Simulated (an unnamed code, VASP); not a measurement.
## Two plane-wave programs on Ti

```
Ti
1.0
     2.92294    0.00000    0.00000
    -1.46147    2.53134    0.00000
     0.00000    0.00000   11.74441
Ti
5
Cartesian
  0.0000 0.0000 -0.0139
  0.0000 1.6876 2.3489
  1.4615 0.8438 4.7117
  0.0000 0.0000 7.0384
  1.4615 0.8438 9.4038
```

Alike in both runs: functional r2SCAN; k mesh 18 × 18 × 4; occupations gaussian, width 0.1 eV; no spin polarisation.

The unnamed code relaxed the structure, and its values are those at the end. VASP's run is a single point on that final structure, the one shown.

```csv
,VASP,unnamed code
version,VASP 6.6.1,unnamed code
potentials or method,"VASP PAW PBE potentials, release 64 (Ti_sv)","scalar-relativistic, plane waves, PAW"
plane-wave cutoff (eV),550,500
valence electrons in the cell,60,60
```

|  | VASP | unnamed code | unnamed code less VASP |
| --- | --- | --- | --- |
| gap on the k mesh at the Fermi level (eV) | none | none | - |
| pressure (GPa) | 0.4 | 0.0 | -0.42 |
| rms of the force components (eV/Å) | 0.003 | 0.003 | +0.0007 |

VASP's potentials were made for PBE, not for r2SCAN. A gap of «none» marks a metal or a gap that the smearing closes.

Cost of the runs:

|  | unnamed code | VASP |
| --- | --- | --- |
| wall time | 153 s | not given |
| run on | 1 thread | 1 core |
| processor | Intel Xeon 6975P-C (Granite Rapids) | AMD EPYC 9R45 (Zen 5) |
| launch command | `dft run input.yaml --threads 1 --pin off --max-ram 2560MiB --backend cpu --events-out ev --progress --plain --runs-dir out` | `mpirun -np 1 vasp_std > vasp.out` |

Each time is that of a single run on a shared host, so it is rough. The unnamed code's time covers its whole relaxation, of 5 steps. The unnamed code was a development build.
